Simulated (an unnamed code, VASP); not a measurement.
One calculation of BN, two programs

```
CELL_PARAMETERS angstrom
2.38908 0.00000 0.00000
-1.19454 2.17036 0.00000
0.00000 0.00000 6.59240
ATOMIC_POSITIONS crystal
B 0.86170 0.00000 0.50000
B 0.47187 0.66667 0.00000
N 0.13787 0.00000 0.00000
N 0.52861 0.33333 0.50000
```

Change from the starting cell: mode 4 frozen in at -0.347 Å, normal strain along x -0.0467.

Alike in both runs: task single point; functional PBE; dispersion D3(BJ); k mesh 12 × 12 × 4; occupations methfessel-paxton of order 1, width 0.05 eV; no spin polarisation.

|  | VASP | unnamed code |
| --- | --- | --- |
| version | VASP 6.6.1 | unnamed code |
| potentials or method | VASP PAW PBE potentials, release 64 (B, N) | scalar-relativistic, plane waves, PAW |
| plane-wave cutoff (eV) | 520 | 520 |
| valence electrons in the cell | 16 | 16 |

VASP gave:

| Item | Value |
| --- | --- |
| gap on the k mesh at the Fermi level (eV) | 3.70 |
| least direct gap on the mesh (eV) | 4.04 |
| pressure (GPa) | 19.9 |
| traceless stress, the component that is largest in VASP (GPa) | 30.01 |
| rms of the force components (eV/Å) | 0.465 |

Which values does the unnamed code return?

gap on the k mesh at the Fermi level (eV): 3.71; least direct gap on the mesh (eV): 4.05; pressure (GPa): 19.9; traceless stress, the component that is largest in VASP (GPa): 29.84; rms of the force components (eV/Å): 0.465.

Atom by atom the forces differ by 0.000 eV/Å (rms over components).

How long it took:

|  | VASP | unnamed code |
| --- | --- | --- |
| wall time | not given | 10 s |
| run on | 1 core | 1 thread |
| processor | Intel Xeon Platinum 8488C (Sapphire Rapids) | Arm Neoverse V1 |
| launch command | `mpirun -np 1 vasp_std > vasp.out` | `dft run input.yaml --threads 1 --pin off --max-ram 2048MiB --backend cpu --events-out ev --progress --plain --runs-dir out` |

Each time is that of a single run on a shared host, so it is rough. A time includes anything else that the run computed. The unnamed code was a development build. These times show the scale of the cost.
